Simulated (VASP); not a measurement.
# KNaMg2F6 (P4/mmm) in VASP: single point with LDA

Aim: the single point of KNaMg2F6 with LDA.

Program: VASP 6.6.1. These are calculated values, not measurements. Logs are shortened: lines on timing, memory, paths and dates and some standing lists are left out, and cuts for length are marked.

### 1 The cell of the first run

It takes space group P4/mmm (No. 123, tetragonal). The conventional cell has a = 4.008 Å, b = 4.008 Å, c = 7.995 Å, α = 90.00°, β = 90.00°, γ = 90.00°. Within 3.7 Å of K (site symmetry 4/mmm) lie 12 F at 2.83 to 2.87 Å and 8 Mg at 3.48 Å. Within 3.7 Å of Na (site symmetry 4/mmm) lie 12 F at 2.79 to 2.83 Å and 8 Mg at 3.45 Å. Within 2.6 Å of Mg (site symmetry 4mm) lie 6 F at 1.97 to 2.03 Å. F (site symmetry 2mm) has 2 Mg at 2.00 Å and 2 Na at 2.79 Å and 8 F at 2.79 to 2.87 Å and 2 K at 2.87 Å within 2.9 Å. F (site symmetry 4/mmm) has 2 Mg at 1.97 Å within 2.6 Å. F (site symmetry 4/mmm) has 2 Mg at 2.03 Å within 2.7 Å.

### 2 Single point, LDA

Input file INCAR:

```
PREC     = Accurate       # precision mode
ENCUT    = 600            # plane-wave cutoff, eV
EDIFF    = 1E-6           # SCF threshold, eV
ISMEAR   = 0              # smearing method
SIGMA    = 0.01           # smearing width, eV
LREAL    = False          # projectors in reciprocal space
LASPH    = True           # aspherical terms in the spheres
NELM     = 120            # most SCF steps
ALGO     = Normal         # electronic algorithm
ISIF     = 2              # what is computed and relaxed
LWAVE    = False          # write WAVECAR
LCHARG   = True           # write CHGCAR
LELF     = True           # ELF
LVHAR    = True         
NBANDS   = 42             # bands
GGA_COMPAT= False
```

Input file KPOINTS:

```
regular mesh
0
Gamma
  5 5 3
```

Input file POSCAR:

```
KNaMg2F6
1.0
    4.0075810000      0.0000000000      0.0000000000
    0.0000000000      4.0075810000      0.0000000000
    0.0000000000      0.0000000000      7.9948700000
K Na Mg F
1 1 2 6
Direct
    0.5000000000      0.5000000000      0.5000000000
    0.5000000000      0.5000000000      0.0000000000
    0.0000000000      0.0000000000      0.2466330000
    0.0000000000      0.0000000000      0.7533670000
    0.5000000000      0.0000000000      0.2435200000
    0.5000000000      0.0000000000      0.7564800000
    0.0000000000      0.5000000000      0.7564800000
    0.0000000000      0.5000000000      0.2435200000
    0.0000000000      0.0000000000      0.0000000000
    0.0000000000      0.0000000000      0.5000000000
```

Potentials or basis: VASP PAW LDA potentials, release 64 (K_sv, Na_pv, Mg, F).

Run with:

```console
$ cat potpaw_LDA.64/K_sv/POTCAR potpaw_LDA.64/Na_pv/POTCAR potpaw_LDA.64/Mg/POTCAR potpaw_LDA.64/F/POTCAR > POTCAR
$ mpirun -np 1 vasp_std > vasp.out
```

OUTCAR:

```text
PREC = Accurate
   ENCUT = 600
   EDIFF = 1E-6
   ISMEAR = 0
   LREAL = False
   LASPH = True
   NELM = 120
   ISIF = 2

 ion  position               nearest neighbor table
   1  0.500  0.500  0.500-  10 2.83  10 2.83  10 2.83  10 2.83   4 3.48   4 3.48   3 3.48   4 3.48
                             3 3.48   3 3.48   4 3.48   3 3.48
   2  0.500  0.500  0.000-
   3  0.000  0.000  0.247-   9 1.97   8 2.00   5 2.00   8 2.00   5 2.00  10 2.03   1 3.48   1 3.48
                             1 3.48   1 3.48
   4  0.000  0.000  0.753-   9 1.97   7 2.00   6 2.00   7 2.00   6 2.00  10 2.03   1 3.48   1 3.48
                             1 3.48   1 3.48
   5  0.500  0.000  0.244-   3 2.00   3 2.00
   6  0.500  0.000  0.756-   4 2.00   4 2.00
   7  0.000  0.500  0.756-   4 2.00   4 2.00
   8  0.000  0.500  0.244-   3 2.00   3 2.00
   9  0.000  0.000  0.000-   3 1.97   4 1.97
  10  0.000  0.000  0.500-   3 2.03   4 2.03   1 2.83   1 2.83   1 2.83   1 2.83

  LATTYP: Found a simple tetragonal cell.
 ALAT       =     4.0075810000
 C/A-ratio  =     1.9949365964

  Lattice vectors:

 A1 = (   4.0075810000,   0.0000000000,   0.0000000000)
 A2 = (   0.0000000000,   4.0075810000,   0.0000000000)
 A3 = (   0.0000000000,   0.0000000000,   7.9948700000)

Analysis of symmetry for initial positions (statically):
=====================================================================
 Subroutine PRICEL returns:
 Original cell was already a primitive cell.

 Routine SETGRP: Setting up the symmetry group for a
 simple tetragonal supercell.

 Subroutine GETGRP returns: Found 16 space group operations
 (whereof 16 operations were pure point group operations)
 out of a pool of 16 trial point group operations.

The static configuration has the point symmetry D_4h.

Analysis of symmetry for dynamics (positions and initial velocities):
=====================================================================
 Subroutine PRICEL returns:
 Original cell was already a primitive cell.

 Routine SETGRP: Setting up the symmetry group for a
 simple tetragonal supercell.

 Subroutine GETGRP returns: Found 16 space group operations
 (whereof 16 operations were pure point group operations)
 out of a pool of 16 trial point group operations.

The dynamic configuration has the point symmetry D_4h.

 Subroutine INISYM returns: Found 16 space group operations
 (whereof 16 operations are pure point group operations),
 and found     1 'primitive' translations

----------------------------------------------------------------------------------------

                                     Primitive cell

  volume of cell :     128.4033

  direct lattice vectors                    reciprocal lattice vectors
     4.007581000  0.000000000  0.000000000     0.249527084  0.000000000  0.000000000
     0.000000000  4.007581000  0.000000000     0.000000000  0.249527084  0.000000000
     0.000000000  0.000000000  7.994870000     0.000000000  0.000000000  0.125080208

  length of vectors
     4.007581000  4.007581000  7.994870000     0.249527084  0.249527084  0.125080208

  position of ions in fractional coordinates (direct lattice)
     0.500000000  0.500000000  0.500000000
     0.500000000  0.500000000  0.000000000
     0.000000000  0.000000000  0.246633000
     0.000000000  0.000000000  0.753367000
     0.500000000  0.000000000  0.243520000
     0.500000000  0.000000000  0.756480000
     0.000000000  0.500000000  0.756480000
     0.000000000  0.500000000  0.243520000
     0.000000000  0.000000000  0.000000000
     0.000000000  0.000000000  0.500000000

  ion indices of the primitive-cell ions
   primitive index   ion index
                 1           1
                 2           2
                 3           3
                 4           4
                 5           5
                 6           6
                 7           7
                 8           8
                 9           9
                10          10

----------------------------------------------------------------------------------------

 KPOINTS: regular mesh

Automatic generation of k-mesh.
 Grid dimensions read from file:
 generate k-points for:    5    5    3

 Generating k-lattice:

  Cartesian coordinates                     Fractional coordinates (reciprocal lattice)
     0.049905417  0.000000000  0.000000000     0.200000000  0.000000000  0.000000000
     0.000000000  0.049905417  0.000000000     0.000000000  0.200000000  0.000000000
     0.000000000  0.000000000  0.041693403     0.000000000  0.000000000  0.333333333

  Length of vectors
     0.049905417  0.049905417  0.041693403

  Shift w.r.t. Gamma in fractional coordinates (k-lattice)
     0.000000000  0.000000000  0.000000000

 Subroutine IBZKPT returns following result:
 ===========================================

 Found     12 irreducible k-points:

 Following reciprocal coordinates:
            Coordinates               Weight
  0.000000  0.000000  0.000000      1.000000
  0.200000  0.000000  0.000000      4.000000
  0.400000  0.000000  0.000000      4.000000
  0.200000  0.200000  0.000000      4.000000
  0.400000  0.200000  0.000000      8.000000
  0.400000  0.400000  0.000000      4.000000
  0.000000  0.000000  0.333333      2.000000
  0.200000  0.000000  0.333333      8.000000
  0.400000  0.000000  0.333333      8.000000
  0.200000  0.200000  0.333333      8.000000
  0.400000  0.200000  0.333333     16.000000
  0.400000  0.400000  0.333333      8.000000
   k-points           NKPTS =     12   k-points in BZ     NKDIM =     12   number of bands    NBANDS=     42
   number of dos      NEDOS =    301   number of ions     NIONS =     10
   total plane-waves  NPLWV =  65536
   dimension x,y,z NGX =    32 NGY =   32 NGZ =   64
   dimension x,y,z NGXF=    64 NGYF=   64 NGZF=  128
   ions per type =               1   1   2   6
   NGX,Y,Z   is equivalent  to a cutoff of  13.27, 13.27, 13.31 a.u.
   NGXF,Y,Z  is equivalent  to a cutoff of  26.55, 26.55, 26.62 a.u.
 SYSTEM =  unknown system
   PREC   = accura    normal or accurate (medium, high low for compatibility)
   ISTART =      0    job   : 0-new  1-cont  2-samecut
   ICHARG =      2    charge: 1-file 2-atom 10-const
   ISPIN  =      1    spin polarized calculation?
   LNONCOLLINEAR =      F non collinear calculations
   LSORBIT =      F    spin-orbit coupling
   LASPH  =      T    aspherical Exc in radial PAW
   ENCUT  =  600.0 eV  44.10 Ry    6.64 a.u.   8.00  8.00 15.97*2*pi/ulx,y,z
   NELM   =    120;   NELMIN=  2; NELMDL= -5     # of ELM steps
   EDIFF  = 0.1E-05   stopping-criterion for ELM
   LREAL  =      F    real-space projection
   EDIFFG = 0.1E-04   stopping-criterion for IOM
   NSW    =      0    number of steps for IOM
   IBRION =     -1    ionic relax: 0-MD 1-quasi-New 2-CG
   NFREE  =      0    steps in history (QN), initial steepest desc. (CG)
   ISIF   =      2    stress and relaxation
   ISYM   =      2    0-nonsym 1-usesym 2-fastsym
   POTIM  = 0.5000    time-step for ionic-motion
   TEBEG  =    0.0;   TEEND  =   0.0 temperature during run
   PSTRESS=    0.0 pullay stress
   NELECT =      62.0000    total number of electrons
   NUPDOWN=      -1.0000    fix difference up-down
   EMIN   =  10.00;   EMAX   =-10.00  energy-range for DOS
   EFERMI =   0.00;   METHOD = LEGACY
   ISMEAR =     0;   SIGMA  =   0.01  broadening in eV -4-tet -1-fermi 0-gaus
   EFERMI_NEDOS =   21; number of points for ismear=-14 and -15
   IALGO  =     38    algorithm
   IMIX   =      4    mixing-type and parameters
     AMIX     =   0.40;   BMIX     =  1.00
     AMIX_MAG =   1.60;   BMIX_MAG =  1.00
  volume/ion in A,a.u.               =      12.84        86.65
  Fermi-wavevector in a.u.,A,eV,Ry     =   1.284340  2.427051 22.443212  1.649530
  Thomas-Fermi vector in A             =   2.416540
   LORBIT       =      0    0 simple, 1 ext, 2 COOP (PROOUT), +10 PAW based schemes
   GGA     = CA    functional components
   LHFCALC =     F    Hartree Fock is set to
   AEXX    =    0.0000 exact exchange contribution
   IVDW    =     0    specifies the selected vdW correction
   LEPSILON=     F    determine dielectric tensor
   LRPA    =     F    only Hartree local field effects (RPA)
 non-spin polarized calculation
 Gauss-broadening in eV      SIGMA  =   0.01
  energy-cutoff  :      600.00
  volume of cell :      128.40
 maximum number of plane-waves:      4304
   NGX = 17   NGY = 17   NGZ = 31

 number of electron      62.0000036 magnetization

 Free energy of the ion-electron system (eV)
  ---------------------------------------------------
  ext. energy  EPLUGINS =         0.00000000
  ---------------------------------------------------
  free energy    TOTEN  =       -53.53729186 eV

  energy without entropy =      -53.53729186  energy(sigma->0) =      -53.53729186

 E-fermi :  -2.1298     XC(G=0): -10.0173

 val. band max:       -2.1767884295   @ k =   0.4000   0.4000   0.0000
 cond. band min:       3.8998615299   @ k =   0.0000   0.0000   0.0000
 fundamental gap:      6.0766499593
 Fermi energy:        -2.1298486659

 k-point     1 :       0.0000    0.0000    0.0000
  band No.  band energies     occupation
      1     -27.5023      2.00000
      2     -22.1949      2.00000
      3     -22.1334      2.00000
      4     -22.1334      2.00000
      5     -21.8862      2.00000
      6     -21.6144      2.00000
[... 34 lines left out ...]
     41      11.8624      0.00000
     42      11.8763      0.00000

 k-point     2 :       0.2000    0.0000    0.0000
  band No.  band energies     occupation
      1     -27.4941      2.00000
      2     -22.1820      2.00000
      3     -22.1634      2.00000
      4     -22.1329      2.00000
      5     -21.8115      2.00000
      6     -21.5718      2.00000
[... 439 lines left out ...]
     41      11.1094      0.00000
     42      11.4616      0.00000

 k-point    12 :       0.4000    0.4000    0.3333
  band No.  band energies     occupation
      1     -27.4651      2.00000
      2     -22.1656      2.00000
      3     -22.1578      2.00000
      4     -22.1440      2.00000
      5     -21.5110      2.00000
      6     -21.4224      2.00000
[... 34 lines left out ...]
     41      11.1863      0.00000
     42      11.3278      0.00000

------------------------ aborting loop because EDIFF is reached ----------------------------------------

  FORCE on cell =-STRESS in cart. coord.  units (eV):
  Direction    XX          YY          ZZ          XY          YZ          ZX
  --------------------------------------------------------------------------------------
  -------------------------------------------------------------------------------------
  Total       -6.4427899     -6.4427899     -6.3055090      0.0000000      0.0000000     -0.0000000
  in kB      -80.3912032    -80.3912032    -78.6782531      0.0000000      0.0000000     -0.0000000
  external PRESSURE =     -79.8202198 kB  Pullay stress =       0.0000000 kB

 VOLUME and BASIS-vectors are now :
 -----------------------------------------------------------------------------
  energy-cutoff  :      600.00
  volume of cell :      128.40
      direct lattice vectors                 reciprocal lattice vectors
     4.007581000  0.000000000  0.000000000     0.249527084  0.000000000  0.000000000
     0.000000000  4.007581000  0.000000000     0.000000000  0.249527084  0.000000000
     0.000000000  0.000000000  7.994870000     0.000000000  0.000000000  0.125080208

 POSITION                                       TOTAL-FORCE (eV/Angst)
 -----------------------------------------------------------------------------------
      2.00379      2.00379      3.99743         0.000000     -0.000000      0.000000
      2.00379      2.00379      0.00000         0.000000     -0.000000      0.000000
      0.00000      0.00000      1.97180        -0.000000      0.000000     -0.055286
      0.00000      0.00000      6.02307         0.000000      0.000000      0.055286
      2.00379      0.00000      1.94691         0.000000     -0.000000      0.034168
      2.00379      0.00000      6.04796         0.000000     -0.000000     -0.034168
      0.00000      2.00379      6.04796         0.000000     -0.000000     -0.034168
      0.00000      2.00379      1.94691        -0.000000     -0.000000      0.034168
      0.00000      0.00000      0.00000         0.000000     -0.000000      0.000000
      0.00000      0.00000      3.99743         0.000000     -0.000000      0.000000
 -----------------------------------------------------------------------------------
    total drift:                                0.000000      0.000000      0.000000

  FREE ENERGIE OF THE ION-ELECTRON SYSTEM (eV)
  ---------------------------------------------------
  free  energy   TOTEN  =       -53.5372918634 eV

  energy  without entropy=      -53.5372918634  energy(sigma->0) =      -53.53729186
```

Run time: 100 s. Hardware: 1 thread of Intel Xeon 8481C, shared host; peak memory 0.24 GiB.

What came out:

```
Free energy            : -53.5373 eV
Pressure               : -8.0 GPa
Largest force          : 0.055 eV/Å
Band gap on the k mesh : 6.08 eV (least direct gap 6.44 eV)
```

Forces in eV/Å, atoms in the order of the input:
```
K    0.000  0.000  0.000
Na   0.000  0.000  0.000
Mg   0.000  0.000 -0.055
Mg   0.000  0.000  0.055
F    0.000  0.000  0.034
F    0.000  0.000 -0.034
F    0.000  0.000 -0.034
F    0.000  0.000  0.034
F    0.000  0.000  0.000
F    0.000  0.000  0.000
```

Stress tensor (GPa, compression positive):
```
-8.04  0.00  0.00
 0.00 -8.04  0.00
 0.00  0.00 -7.87
```

Levels at points of the mesh, in eV from the valence-band top:
```csv
k point,band 29,band 30,band 31,band 32,band 33,band 34
"(0.00, 0.00, 0.00)",-0.37,-0.37,-0.37,6.08,9.02,9.33
```

Caveat: the cell stands under tension.
